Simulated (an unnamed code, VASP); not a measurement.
# One calculation of ScAl3N4, two programs

```
Sc Al N
1.0
    -3.20861    0.00000    0.00000
     0.00000    5.60377   -0.00223
     1.60431   -2.79986   -5.03871
Sc Al N
1 3 4
Direct
  0.00593 0.33633 0.01186
  0.49996 0.83640 0.99992
  0.75381 0.41695 0.50761
  0.24615 0.91703 0.49230
  0.80044 0.13100 0.60087
  0.30553 0.64252 0.61105
  0.56737 0.21320 0.13475
  0.05682 0.74256 0.11364
```

Alike in both runs: functional PBEsol; k mesh 8 × 6 × 8; occupations gaussian, width 0.02 eV; no spin polarisation.

The unnamed code relaxed the structure, and its values are those at the end. VASP's run is a single point on that final structure, the one shown.

```csv
,VASP,unnamed code
version,VASP 6.6.1,unnamed code
potentials or method,"VASP PAW PBE potentials, release 64 (Sc_sv, Al, N)","scalar-relativistic, plane waves, PAW"
plane-wave cutoff (eV),520,420
valence electrons in the cell,40,40
```

```tsv
	VASP	unnamed code	unnamed code less VASP
gap on the k mesh at the Fermi level (eV)	3.63	3.61	-0.018
least direct gap on the mesh (eV)	3.75	3.73	-0.019
pressure (GPa)	0.2	0.0	-0.23
rms of the force components (eV/Å)	0.019	0.000	-0.0184
```

VASP's potentials were made for PBE, not for PBEsol, and the unnamed code warns of the same on its side. The functional is the same, so the differences come from potentials, cutoffs and numerics.

Time and hardware:

|  | unnamed code | VASP |
| --- | --- | --- |
| wall time | 9.6 s | not given |
| run on | 8 threads | 1 core |
| processor | Intel Xeon 6975P-C (Granite Rapids) | Intel Xeon Platinum 8559C (Emerald Rapids) |
| launch command | `dft run input.yaml --threads 8 --pin off --max-ram 22528MiB --backend cpu --events-out ev --progress --plain --runs-dir out` | `mpirun -np 1 vasp_std > vasp.out` |

Each run was timed once on a host shared with other jobs, which can slow it. The unnamed code's time covers its whole relaxation, of 5 steps. The unnamed code was a development build. These times show the scale of the cost.
